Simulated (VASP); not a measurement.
# ZnSe (P4mm) in VASP: further runs

The runs below take ZnSe through single point, with PBE+D3(BJ).

All numbers are computed with VASP 6.6.1; they aren't measurements. Logs are shortened: lines on timing, memory, paths and dates and some standing lists are left out, and cuts for length are marked.

## Step 1: The cell of the first run

Symmetry: P4mm, No. 99, tetragonal system. The conventional cell has a = 5.754 Å, b = 5.754 Å, c = 5.209 Å, α = 90.00°, β = 90.00°, γ = 90.00°. Zn (site symmetry m) has 4 Se at 2.50 to 2.54 Å and 4 Zn at 2.80 to 2.96 Å within 3.3 Å. Within 3.3 Å of Se (site symmetry 2mm) lie 4 Zn at 2.52 Å. Se (site symmetry 4mm) has 4 Zn at 2.54 Å within 3.3 Å. Within 3.3 Å of Se (site symmetry 4mm) lie 4 Zn at 2.50 Å.

## Step 2: Single point, PBE+D3(BJ) (atoms displaced along a vibrational mode)

INCAR reads:

```
SYSTEM = ZnSe
ALGO = Normal
EDIFF = 1E-6
ENCUT = 500
GGA = PE
GGA_COMPAT = .False.
ISIF = 2
ISMEAR = 0
IVDW = 12
LASPH = .True.
LCHARG = .False.
LREAL = .False.
LWAVE = .False.
NBANDS = 46
NELM = 120
PREC = Accurate
SIGMA = 0.05
```

KPOINTS reads:

```
k-points
0
Gamma
  6 6 6
  0 0 0
```

POSCAR reads:

```
ZnSe
1.0
    0.0000000000      0.0000000000     -5.2092371215
    4.0689269174      4.0689269174      0.0000000000
    4.0689269174     -4.0689269174      0.0000000000
Zn Se
4 4
Direct
    0.0000000000      0.0070933251      0.0070933251
    0.0000000000      0.4929066749      0.4929066749
    0.0000000000      0.4929066749      0.0070933251
    0.0000000000      0.0070933251      0.4929066749
    0.7158531493      0.2500000000      0.7500000000
    0.7158531493      0.7500000000      0.2500000000
    0.3053399731      0.2500000000      0.2500000000
    0.2629537283      0.7500000000      0.7500000000
```

Potentials or basis: VASP PAW PBE potentials, release 64 (Zn, Se).

Launch:

```console
> cat potpaw_PBE.64/Zn/POTCAR potpaw_PBE.64/Se/POTCAR > POTCAR
> mpirun -np 1 vasp_std > vasp.out
```

OUTCAR:

```text
SYSTEM = ZnSe
   EDIFF = 1E-6
   ENCUT = 500
   GGA = PE
   ISIF = 2
   ISMEAR = 0
   IVDW = 12
   LASPH = .True.
   LREAL = .False.
   NELM = 120
   PREC = Accurate
 IVDW          = 12

 ion  position               nearest neighbor table
   1  0.000  0.007  0.007-   8 2.50   6 2.52   5 2.52   7 2.54   3 2.80   4 2.80   4 2.96   3 2.96

   2  0.000  0.493  0.493-   8 2.50   6 2.52   5 2.52   7 2.54   3 2.80   4 2.80   4 2.96   3 2.96

   3  0.000  0.493  0.007-   8 2.50   6 2.52   5 2.52   7 2.54   1 2.80   2 2.80   1 2.96   2 2.96

   4  0.000  0.007  0.493-   8 2.50   6 2.52   5 2.52   7 2.54   1 2.80   2 2.80   1 2.96   2 2.96

   5  0.716  0.250  0.750-   1 2.52   2 2.52   3 2.52   4 2.52
   6  0.716  0.750  0.250-   1 2.52   2 2.52   3 2.52   4 2.52
   7  0.305  0.250  0.250-   1 2.54   2 2.54   3 2.54   4 2.54
   8  0.263  0.750  0.750-   1 2.50   2 2.50   3 2.50   4 2.50

  LATTYP: Found a simple tetragonal cell.
 ALAT       =     5.7543316309
 C/A-ratio  =     0.9052723158

  Lattice vectors:

 A1 = (   4.0689269174,   4.0689269174,   0.0000000000)
 A2 = (   4.0689269174,  -4.0689269174,   0.0000000000)
 A3 = (   0.0000000000,   0.0000000000,  -5.2092371215)

Analysis of symmetry for initial positions (statically):
=====================================================================
 Subroutine PRICEL returns:
 Original cell was already a primitive cell.

 Routine SETGRP: Setting up the symmetry group for a
 simple tetragonal supercell.

 Subroutine GETGRP returns: Found  8 space group operations
 (whereof  2 operations were pure point group operations)
 out of a pool of 16 trial point group operations.

The static configuration has the point symmetry C_1h.
 The point group associated with its full space group is C_4v.

Analysis of symmetry for dynamics (positions and initial velocities):
=====================================================================
 Subroutine PRICEL returns:
 Original cell was already a primitive cell.

 Routine SETGRP: Setting up the symmetry group for a
 simple tetragonal supercell.

 Subroutine GETGRP returns: Found  8 space group operations
 (whereof  2 operations were pure point group operations)
 out of a pool of 16 trial point group operations.

The dynamic configuration has the point symmetry C_1h.
 The point group associated with its full space group is C_4v.

[... 113 lines left out ...]
   NSW    =      0    number of steps for IOM
   IBRION =     -1    ionic relax: 0-MD 1-quasi-New 2-CG
   NFREE  =      0    steps in history (QN), initial steepest desc. (CG)
   ISIF   =      2    stress and relaxation
   ISYM   =      2    0-nonsym 1-usesym 2-fastsym
   POTIM  = 0.5000    time-step for ionic-motion
   TEBEG  =    0.0;   TEEND  =   0.0 temperature during run
   PSTRESS=    0.0 pullay stress
   NELECT =      72.0000    total number of electrons
   NUPDOWN=      -1.0000    fix difference up-down
   EMIN   =  10.00;   EMAX   =-10.00  energy-range for DOS
   EFERMI =   0.00;   METHOD = LEGACY
   ISMEAR =     0;   SIGMA  =   0.05  broadening in eV -4-tet -1-fermi 0-gaus
   EFERMI_NEDOS =   21; number of points for ismear=-14 and -15
   IALGO  =     38    algorithm
   IMIX   =      4    mixing-type and parameters
     AMIX     =   0.40;   BMIX     =  1.00
     AMIX_MAG =   1.60;   BMIX_MAG =  1.00
  volume/ion in A,a.u.               =      21.56       145.50
  Fermi-wavevector in a.u.,A,eV,Ry     =   1.223482  2.312046 20.366683  1.496909
  Thomas-Fermi vector in A             =   2.358592
   LORBIT       =      0    0 simple, 1 ext, 2 COOP (PROOUT), +10 PAW based schemes
   GGA     = PE    functional components
   LHFCALC =     F    Hartree Fock is set to
   AEXX    =    0.0000 exact exchange contribution
   IVDW    =    12    specifies the selected vdW correction
   LEPSILON=     F    determine dielectric tensor
   LRPA    =     F    only Hartree local field effects (RPA)
 non-spin polarized calculation
 Gauss-broadening in eV      SIGMA  =   0.05
  energy-cutoff  :      500.00
  volume of cell :      172.49
 maximum number of plane-waves:      4418
 NGX is ok and might be reduce to    40

 number of electron      71.9999998 magnetization

 Free energy of the ion-electron system (eV)
  ---------------------------------------------------
  ext. energy  EPLUGINS =         0.00000000
  ---------------------------------------------------
  free energy    TOTEN  =       -22.54705014 eV

  energy without entropy =      -22.54705014  energy(sigma->0) =      -22.54705014

 E-fermi :   2.3423     XC(G=0):  -9.6566

 val. band max:        2.1259651649   @ k =   0.0000   0.0000   0.0000
 cond. band min:       3.6567731846   @ k =   0.0000   0.0000   0.0000
 fundamental gap:      1.5308080197
 Fermi energy:         2.3423008682

 k-point     1 :       0.0000    0.0000    0.0000
  band No.  band energies     occupation
      1     -11.4104      2.00000
      2     -10.2274      2.00000
      3     -10.2156      2.00000
      4     -10.0242      2.00000
      5      -5.0596      2.00000
      6      -5.0596      2.00000
[... 1165 lines left out ...]
     45       8.2564      0.00000
     46       8.7125      0.00000

 [... further k-points ...]

------------------------ aborting loop because EDIFF is reached ----------------------------------------

 Edisp (eV)   -2.70229

 E8    (eV) :    -1.1235

  FORCE on cell =-STRESS in cart. coord.  units (eV):
  Direction    XX          YY          ZZ          XY          YZ          ZX
  --------------------------------------------------------------------------------------
  -------------------------------------------------------------------------------------
  Total       0.34223     0.34223     0.17012     0.00000     0.00000     0.00000
  in kB       3.17878     3.17878     1.58018     0.00000     0.00000     0.00000
  external pressure =        2.65 kB  Pullay stress =        0.00 kB

 VOLUME and BASIS-vectors are now :
 -----------------------------------------------------------------------------
  energy-cutoff  :      500.00
  volume of cell :      172.49
      direct lattice vectors                 reciprocal lattice vectors
     0.000000000  0.000000000 -5.209237122     0.000000000  0.000000000 -0.191966689
     4.068926917  4.068926917  0.000000000     0.122882522  0.122882522  0.000000000
     4.068926917 -4.068926917  0.000000000     0.122882522 -0.122882522  0.000000000

 POSITION                                       TOTAL-FORCE (eV/Angst)
 -----------------------------------------------------------------------------------
      0.05772      0.00000      0.00000        -0.210080     -0.000000     -0.011722
      4.01120      0.00000      0.00000         0.210080     -0.000000     -0.011722
      2.03446      1.97674      0.00000         0.000000      0.210080     -0.011722
      2.03446     -1.97674      0.00000         0.000000     -0.210080     -0.011722
      4.06893     -2.03446     -3.72905         0.000000     -0.000000      0.048643
      4.06893      2.03446     -3.72905        -0.000000     -0.000000      0.048643
      2.03446      0.00000     -1.59059         0.000000     -0.000000      0.447715
      6.10339      0.00000     -1.36979         0.000000     -0.000000     -0.498114
 -----------------------------------------------------------------------------------
    total drift:                               -0.000000      0.000000      0.000167

  FREE ENERGIE OF THE ION-ELECTRON SYSTEM (eV)
  ---------------------------------------------------
  free  energy   TOTEN  =       -25.2493403615 eV

  energy  without entropy=      -25.2493403615  energy(sigma->0) =      -25.24934036
```

OSZICAR:

```text
N       E                     dE             d eps       ncg     rms          rms(c)
DAV:   1     0.557452291648E+03    0.55745E+03   -0.32004E+04  3680   0.177E+03
DAV:   2     0.465906688663E+02   -0.51086E+03   -0.49299E+03  3704   0.414E+02
DAV:   3    -0.210090843974E+02   -0.67600E+02   -0.66400E+02  4086   0.142E+02
DAV:   4    -0.238220614294E+02   -0.28130E+01   -0.28005E+01  4374   0.281E+01
DAV:   5    -0.238457372360E+02   -0.23676E-01   -0.23667E-01  4074   0.254E+00    0.103E+01
DAV:   6    -0.225650947155E+02    0.12806E+01   -0.31775E+00  4970   0.362E+01    0.831E+00
DAV:   7    -0.225530604701E+02    0.12034E-01   -0.15257E+00  3984   0.623E+00    0.348E+00
DAV:   8    -0.225469868473E+02    0.60736E-02   -0.35303E-02  4318   0.185E+00    0.945E-01
DAV:   9    -0.225467575143E+02    0.22933E-03   -0.12468E-02  4326   0.146E+00    0.133E-01
DAV:  10    -0.225469143875E+02   -0.15687E-03   -0.13859E-03  4094   0.371E-01    0.683E-02
DAV:  11    -0.225470421894E+02   -0.12780E-03   -0.30687E-04  3944   0.859E-02    0.185E-02
DAV:  12    -0.225470473230E+02   -0.51335E-05   -0.30357E-05  4584   0.567E-02    0.960E-03
DAV:  13    -0.225470494388E+02   -0.21159E-05   -0.81656E-06  3914   0.224E-02    0.415E-03
DAV:  14    -0.225470501382E+02   -0.69940E-06   -0.14104E-06  2828   0.102E-02
   1 F= -.25249340E+02 E0= -.25249340E+02  d E =-.193545E-11
```

It took 6.9 min on 1 thread of Oxide Virtual Turin-like, shared host; peak memory 0.36 GiB.

What came out:

* Free energy: -25.2493 eV
* Pressure: 0.3 GPa
* Largest force: 0.498 eV/Å
* Band gap on the k mesh: 1.53 eV
* Dispersion energy per atom: -0.338 eV

Forces on the atoms (eV/Å):
```
Zn  -0.210  0.000 -0.012
Zn   0.210  0.000 -0.012
Zn   0.000  0.210 -0.012
Zn   0.000 -0.210 -0.012
Se   0.000  0.000  0.049
Se   0.000  0.000  0.049
Se   0.000  0.000  0.448
Se   0.000  0.000 -0.498
```

Levels at points of the mesh, in eV from the valence-band top:
```csv
k point,band 34,band 35,band 36,band 37,band 38,band 39
"(0.00, 0.00, 0.00)",-0.23,0.00,0.00,1.53,1.56,2.50
"(0.50, 0.00, 0.00)",-1.57,-0.91,-0.91,1.93,3.49,4.36
"(0.00, 0.50, 0.00)",-1.12,-1.10,-1.01,3.02,3.30,3.75
"(0.50, 0.50, 0.00)",-0.82,-0.76,-0.60,3.55,3.64,4.23
"(0.00, 0.50, 0.50)",-1.14,-1.14,-1.05,3.62,3.63,3.63
"(0.50, 0.50, 0.50)",-0.61,-0.61,-0.43,2.08,2.22,2.22
```

Caveat: the cell differs from its parent crystal (atoms displaced along a vibrational mode).

## Step 3: Single point, PBE+D3(BJ) (atoms displaced along a vibrational mode)

INCAR reads:

```
PREC     = Accurate       # precision mode
ENCUT    = 500            # plane-wave cutoff, eV
EDIFF    = 1E-6           # SCF threshold, eV
ISMEAR   = 0              # smearing method
SIGMA    = 0.05           # smearing width, eV
LREAL    = F              # projectors in reciprocal space
LASPH    = T              # aspherical terms in the spheres
NELM     = 120            # most SCF steps
ALGO     = Normal         # electronic algorithm
ISIF     = 2              # what is computed and relaxed
LWAVE    = F              # write WAVECAR
LCHARG   = F              # write CHGCAR
GGA      = PE             # functional
IVDW     = 12             # dispersion correction
NBANDS   = 46             # bands
GGA_COMPAT= F
```

KPOINTS reads:

```
Automatic mesh
0
Gamma
  6 6 6
```

POSCAR reads:

```
ZnSe
1.0
    0.0000000000      0.0000000000     -5.2092371215
    4.0689269174      4.0689269174      0.0000000000
    4.0689269174     -4.0689269174      0.0000000000
Zn Se
4 4
Direct
    0.0000000000      0.0035466625      0.0035466625
    0.0000000000      0.4964533375      0.4964533375
    0.0000000000      0.4964533375      0.0035466625
    0.0000000000      0.0035466625      0.4964533375
    0.7158531493      0.2500000000      0.7500000000
    0.7158531493      0.7500000000      0.2500000000
    0.2947434119      0.2500000000      0.2500000000
    0.2735502895      0.7500000000      0.7500000000
```

Potentials or basis: VASP PAW PBE potentials, release 64 (Zn, Se).

Launch:

```console
> cat potpaw_PBE.64/Zn/POTCAR potpaw_PBE.64/Se/POTCAR > POTCAR
> mpirun -np 1 vasp_std > vasp.out
```

It took 7.1 min on 1 thread of Oxide Virtual Turin-like, shared host; peak memory 0.36 GiB.

It converged, with:

```yaml
Free_energy: -25.3067 eV
Pressure: 0.3 GPa
Largest_force: 0.279 eV/Å
Band_gap_on_the_k_mesh: 1.56 eV
Dispersion_energy_per_atom: -0.338 eV
```

Forces on the atoms (eV/Å):
```
Zn  -0.103  0.000 -0.003
Zn   0.103  0.000 -0.003
Zn   0.000  0.103 -0.003
Zn   0.000 -0.103 -0.003
Se   0.000  0.000  0.047
Se   0.000  0.000  0.047
Se   0.000  0.000  0.197
Se   0.000  0.000 -0.279
```

Levels at points of the mesh, in eV from the valence-band top:
```csv
k point,band 32,band 33,band 34,band 35,band 36,band 37,band 38,band 39,band 40,band 41
"(0.00, 0.00, 0.00)",-1.95,-1.95,-0.22,0.00,0.00,1.56,1.62,2.59,2.72,2.90
"(0.50, 0.00, 0.00)",-2.18,-2.18,-1.59,-0.92,-0.92,1.93,3.54,4.43,4.46,5.24
"(0.00, 0.50, 0.00)",-2.23,-1.36,-1.21,-1.09,-1.05,3.20,3.51,3.56,3.80,4.64
"(0.50, 0.50, 0.00)",-2.21,-0.91,-0.80,-0.79,-0.68,3.69,3.75,4.34,4.34,4.37
"(0.00, 0.50, 0.50)",-2.09,-1.23,-1.16,-1.16,-1.11,3.62,3.63,3.63,3.64,4.97
"(0.50, 0.50, 0.50)",-1.00,-0.72,-0.62,-0.62,-0.53,2.15,2.22,2.22,2.29,5.43
```

Caveat: the cell differs from its parent crystal (atoms displaced along a vibrational mode).
